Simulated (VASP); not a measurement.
# AsO (F-43m) in VASP: further runs

The runs below take AsO through relaxation of cell and atoms, single point, with PBE.

Everything below comes from runs of VASP 6.6.1. Logs are shortened: lines on timing, memory, paths and dates and some standing lists are left out, and cuts for length are marked.

**1. The cell of the first run**

It takes space group F-43m (No. 216, cubic). The conventional cell has a = 4.998 Å, b = 4.998 Å, c = 4.998 Å, α = 90.00°, β = 90.00°, γ = 90.00°. As (site symmetry -43m) has 4 O at 2.16 Å within 2.9 Å. O (site symmetry -43m) has 4 As at 2.16 Å within 2.9 Å.

The cell was built from a structure type or drawn by symmetry, and may not be a known phase.

**2. Relaxation of cell and atoms, PBE**

File INCAR:

```
SYSTEM = AsO
ALGO = Normal
EDIFF = 1E-7
EDIFFG = -0.04
ENCUT = 600
GGA = PE
IBRION = 2
ISIF = 3
ISMEAR = 0
LASPH = .TRUE.
LCHARG = .FALSE.
LREAL = .FALSE.
LWAVE = .FALSE.
NELM = 80
NSW = 90
PREC = Accurate
SIGMA = 0.1
```

File KPOINTS:

```
k-points
0
G
  6 6 6
  0 0 0
```

File POSCAR:

```
AsO
1.0
    0.0000000000      2.4989113000      2.4989113000
    2.4989113000      0.0000000000      2.4989113000
    2.4989113000      2.4989113000      0.0000000000
As O
1 1
Direct
    0.0000000000      0.0000000000      0.0000000000
    0.7500000000      0.7500000000      0.7500000000
```

Potentials or basis: VASP PAW PBE potentials, release 64 (As, O).

On the command line:

```sh
$ cat potpaw_PBE.64/As/POTCAR potpaw_PBE.64/O/POTCAR > POTCAR
$ mpirun -np 1 vasp_std > vasp.out
```

OUTCAR:

```text
SYSTEM = AsO
   EDIFF = 1E-7
   EDIFFG = -0.04
   ENCUT = 600
   GGA = PE
   IBRION = 2
   ISIF = 3
   ISMEAR = 0
   LASPH = .TRUE.
   LREAL = .FALSE.
   NELM = 80
   NSW = 90
   PREC = Accurate

 ion  position               nearest neighbor table
   1  0.000  0.000  0.000-   2 2.16   2 2.16   2 2.16   2 2.16
   2  0.750  0.750  0.750-   1 2.16   1 2.16   1 2.16   1 2.16

  LATTYP: Found a face centered cubic cell.
 ALAT       =     4.9978226000

  Lattice vectors:

 A1 = (   0.0000000000,   2.4989113000,   2.4989113000)
 A2 = (   2.4989113000,   0.0000000000,   2.4989113000)
 A3 = (   2.4989113000,   2.4989113000,   0.0000000000)

Analysis of symmetry for initial positions (statically):
=====================================================================
 Subroutine PRICEL returns:
 Original cell was already a primitive cell.

 Routine SETGRP: Setting up the symmetry group for a
 face centered cubic supercell.

 Subroutine GETGRP returns: Found 24 space group operations
 (whereof 24 operations were pure point group operations)
 out of a pool of 48 trial point group operations.

The static configuration has the point symmetry T_d .

Analysis of symmetry for dynamics (positions and initial velocities):
=====================================================================
 Subroutine PRICEL returns:
 Original cell was already a primitive cell.

 Routine SETGRP: Setting up the symmetry group for a
 face centered cubic supercell.

 Subroutine GETGRP returns: Found 24 space group operations
 (whereof 24 operations were pure point group operations)
 out of a pool of 48 trial point group operations.

The dynamic configuration has the point symmetry T_d .

 Subroutine INISYM returns: Found 24 space group operations
 (whereof 24 operations are pure point group operations),
 and found     1 'primitive' translations

----------------------------------------------------------------------------------------

                                     Primitive cell

  volume of cell :      31.2092

  direct lattice vectors                    reciprocal lattice vectors
     0.000000000  2.498911300  2.498911300    -0.200087134  0.200087134  0.200087134
     2.498911300  0.000000000  2.498911300     0.200087134 -0.200087134  0.200087134
     2.498911300  2.498911300  0.000000000     0.200087134  0.200087134 -0.200087134

  length of vectors
     3.533994252  3.533994252  3.533994252     0.346561082  0.346561082  0.346561082

  position of ions in fractional coordinates (direct lattice)
     0.000000000  0.000000000  0.000000000
     0.750000000  0.750000000  0.750000000

  ion indices of the primitive-cell ions
   primitive index   ion index
                 1           1
                 2           2

----------------------------------------------------------------------------------------

 KPOINTS: k-points

Automatic generation of k-mesh.
 Grid dimensions read from file:
 generate k-points for:    6    6    6

 Generating k-lattice:

  Cartesian coordinates                     Fractional coordinates (reciprocal lattice)
    -0.033347856  0.033347856  0.033347856     0.166666667  0.000000000  0.000000000
     0.033347856 -0.033347856  0.033347856     0.000000000  0.166666667  0.000000000
     0.033347856  0.033347856 -0.033347856     0.000000000  0.000000000  0.166666667

  Length of vectors
     0.057760180  0.057760180  0.057760180

  Shift w.r.t. Gamma in fractional coordinates (k-lattice)
     0.000000000  0.000000000  0.000000000

 Subroutine IBZKPT returns following result:
 ===========================================

 Found     16 irreducible k-points:

 Following reciprocal coordinates:
            Coordinates               Weight
  0.000000  0.000000  0.000000      1.000000
  0.166667  0.000000  0.000000      8.000000
  0.333333  0.000000  0.000000      8.000000
  0.500000  0.000000  0.000000      4.000000
  0.166667  0.166667  0.000000      6.000000
  0.333333  0.166667  0.000000     24.000000
[... 8 lines left out ...]
 -0.333333  0.333333  0.166667     24.000000
 -0.333333  0.500000  0.166667     12.000000
   k-points           NKPTS =     16   k-points in BZ     NKDIM =     16   number of bands    NBANDS=      9
   number of dos      NEDOS =    301   number of ions     NIONS =      2
   total plane-waves  NPLWV =  21952
   dimension x,y,z NGX =    28 NGY =   28 NGZ =   28
   dimension x,y,z NGXF=    56 NGYF=   56 NGZF=   56
   ions per type =               1   1
   NGX,Y,Z   is equivalent  to a cutoff of  13.17, 13.17, 13.17 a.u.
   NGXF,Y,Z  is equivalent  to a cutoff of  26.34, 26.34, 26.34 a.u.
 SYSTEM =  AsO
   PREC   = accura    normal or accurate (medium, high low for compatibility)
   ISTART =      0    job   : 0-new  1-cont  2-samecut
   ICHARG =      2    charge: 1-file 2-atom 10-const
   ISPIN  =      1    spin polarized calculation?
   LNONCOLLINEAR =      F non collinear calculations
   LSORBIT =      F    spin-orbit coupling
   LASPH  =      T    aspherical Exc in radial PAW
   ENCUT  =  600.0 eV  44.10 Ry    6.64 a.u.   7.06  7.06  7.06*2*pi/ulx,y,z
   NELM   =     80;   NELMIN=  2; NELMDL= -5     # of ELM steps
   EDIFF  = 0.1E-06   stopping-criterion for ELM
   LREAL  =      F    real-space projection
   EDIFFG = -.4E-01   stopping-criterion for IOM
   NSW    =     90    number of steps for IOM
   IBRION =      2    ionic relax: 0-MD 1-quasi-New 2-CG
   NFREE  =      1    steps in history (QN), initial steepest desc. (CG)
   ISIF   =      3    stress and relaxation
   ISYM   =      2    0-nonsym 1-usesym 2-fastsym
   POTIM  = 0.5000    time-step for ionic-motion
   TEBEG  =    0.0;   TEEND  =   0.0 temperature during run
   PSTRESS=    0.0 pullay stress
   NELECT =      11.0000    total number of electrons
   NUPDOWN=      -1.0000    fix difference up-down
   EMIN   =  10.00;   EMAX   =-10.00  energy-range for DOS
   EFERMI =   0.00;   METHOD = LEGACY
   ISMEAR =     0;   SIGMA  =   0.10  broadening in eV -4-tet -1-fermi 0-gaus
   EFERMI_NEDOS =   21; number of points for ismear=-14 and -15
   IALGO  =     38    algorithm
   IMIX   =      4    mixing-type and parameters
     AMIX     =   0.40;   BMIX     =  1.00
     AMIX_MAG =   1.60;   BMIX_MAG =  1.00
  volume/ion in A,a.u.               =      15.60       105.31
  Fermi-wavevector in a.u.,A,eV,Ry     =   1.156409  2.185297 18.194831  1.337282
  Thomas-Fermi vector in A             =   2.293030
   LORBIT       =      0    0 simple, 1 ext, 2 COOP (PROOUT), +10 PAW based schemes
   GGA     = PE    functional components
   LHFCALC =     F    Hartree Fock is set to
   AEXX    =    0.0000 exact exchange contribution
   IVDW    =     0    specifies the selected vdW correction
   LEPSILON=     F    determine dielectric tensor
   LRPA    =     F    only Hartree local field effects (RPA)
 conjugate gradient relaxation of ions
 non-spin polarized calculation
 Gauss-broadening in eV      SIGMA  =   0.10
  energy-cutoff  :      600.00
  volume of cell :       31.21
 maximum number of plane-waves:      1056
   NGX = 15   NGY = 15   NGZ = 15

--------------------------------------- Ionic step        1  -------------------------------------------

 number of electron      11.0000001 magnetization

 Free energy of the ion-electron system (eV)
  ---------------------------------------------------
  ext. energy  EPLUGINS =         0.00000000
  ---------------------------------------------------
  free energy    TOTEN  =        -9.60111467 eV

  energy without entropy =       -9.59829339  energy(sigma->0) =       -9.59970403

 E-fermi :   5.4583     XC(G=0): -10.0411

 val. band max:        5.4047289597   @ k =  -0.3333   0.3333   0.0000
 cond. band min:       5.6696992970   @ k =  -0.1667   0.1667   0.0000
 fundamental gap:      0.2649703373
 Fermi energy:         5.4583435905

 k-point     1 :       0.0000    0.0000    0.0000
  band No.  band energies     occupation
      1     -15.6982      2.00000
      2      -4.1727      2.00000
      3       0.1033      2.00000
      4       0.1033      2.00000
      5       0.1033      2.00000
      6       6.6877      0.00000
      7       6.6877      0.00000
      8       6.6877      0.00000
      9      12.4502      0.00000

 k-point     2 :       0.1667    0.0000    0.0000
  band No.  band energies     occupation
      1     -15.5150      2.00000
      2      -4.8535      2.00000
      3      -0.0676      2.00000
      4      -0.0676      2.00000
      5       0.4021      2.00000
      6       6.0785      0.00000
      7       6.9272      0.00000
      8       6.9272      0.00000
      9      13.8064      0.00000
[... 224 lines left out ...]
 POSITION                                       TOTAL-FORCE (eV/Angst)
 -----------------------------------------------------------------------------------
      5.13507      5.13507      5.13507         0.000000     -0.000000     -0.000000
      3.85130      3.85130      3.85130        -0.000000      0.000000      0.000000
 -----------------------------------------------------------------------------------
    total drift:                                0.000000      0.000000      0.000000

  FREE ENERGIE OF THE ION-ELECTRON SYSTEM (eV)
  ---------------------------------------------------
  free  energy   TOTEN  =        -9.6259206964 eV

  energy  without entropy=       -9.6229754627  energy(sigma->0) =       -9.62444808

--------------------------------------- Ionic step        3  -------------------------------------------

 number of electron      10.9999995 magnetization

 Free energy of the ion-electron system (eV)
  ---------------------------------------------------
  ext. energy  EPLUGINS =         0.00000000
  ---------------------------------------------------
  free energy    TOTEN  =        -9.63208954 eV

  energy without entropy =       -9.62923004  energy(sigma->0) =       -9.63065979

 E-fermi :   4.8568     XC(G=0):  -9.7851

 val. band max:        4.8076360352   @ k =  -0.3333   0.3333   0.0000
 cond. band min:       5.0304965646   @ k =  -0.1667   0.1667   0.0000
 fundamental gap:      0.2228605294
 Fermi energy:         4.8567647739

 k-point     1 :       0.0000    0.0000    0.0000
  band No.  band energies     occupation
      1     -15.8164      2.00000
      2      -4.8878      2.00000
      3      -0.2064      2.00000
      4      -0.2064      2.00000
      5      -0.2064      2.00000
      6       5.9817      0.00000
      7       5.9817      0.00000
      8       5.9817      0.00000
      9      11.5638      0.00000

 k-point     2 :       0.1667    0.0000    0.0000
  band No.  band energies     occupation
      1     -15.6525      2.00000
      2      -5.4465      2.00000
      3      -0.3692      2.00000
      4      -0.3692      2.00000
      5      -0.0030      2.00000
      6       5.4128      0.00000
      7       6.2071      0.00000
      8       6.2071      0.00000
      9      12.8770      0.00000
[... 188 lines left out ...]
 POSITION                                       TOTAL-FORCE (eV/Angst)
 -----------------------------------------------------------------------------------
      0.00000      0.00000      0.00000         0.000000      0.000000      0.000000
      3.81845      3.81845      3.81845        -0.000000     -0.000000     -0.000000
 -----------------------------------------------------------------------------------
    total drift:                                0.000000      0.000000      0.000000

  FREE ENERGIE OF THE ION-ELECTRON SYSTEM (eV)
  ---------------------------------------------------
  free  energy   TOTEN  =        -9.6320895430 eV

  energy  without entropy=       -9.6292300423  energy(sigma->0) =       -9.63065979

 reached required accuracy - stopping structural energy minimisation
```

Wall time 31 s (1 thread of Intel Xeon 8259CL, shared host); peak memory 0.16 GiB.

What came out:

```yaml
Free_energy: -9.6321 eV
Relaxed_volume: 16.50 Å³/atom
Relaxed_cell: a = 3.600 Å, b = 3.600 Å, c = 3.600 Å, α = 60.00°, β = 60.00°, γ = 60.00°
Space_group_after_relaxing_to_0.1_Å: F-43m (No. 216)
Energy_gained_by_relaxing: 15.5 meV/atom
Ionic_steps: 3
Pressure_after_relaxing: 0.0 GPa
Band_gap_on_the_k_mesh: zero (an odd number of electrons rules out a gap without spin polarisation)
```

Step by step:
| step | energy change (eV) | largest force (eV/Å) | pressure (GPa) | volume (Å³) |
| --- | --- | --- | --- | --- |
| 1 | 0.0000 | 0.0000 | 5.84 | 31.21 |
| 2 | -0.0248 | 0.0000 | -2.25 | 33.85 |
| 3 | -0.0310 | 0.0000 | 0.01 | 32.99 |

Final structure:
```
CELL_PARAMETERS angstrom
0.00000 2.54563 2.54563
2.54563 0.00000 2.54563
2.54563 2.54563 0.00000
ATOMIC_POSITIONS crystal
As 0.00000 0.00000 0.00000
O 0.75000 0.75000 0.75000
```

Caveat: the k points lie up to 0.36 Å⁻¹ apart in the final cell, too coarse for converged energies and pressures of a metal; an odd number of electrons without spin polarisation forces a metal; a magnetic or distorted state may lie lower.

(Continued in part 2 of 2.)
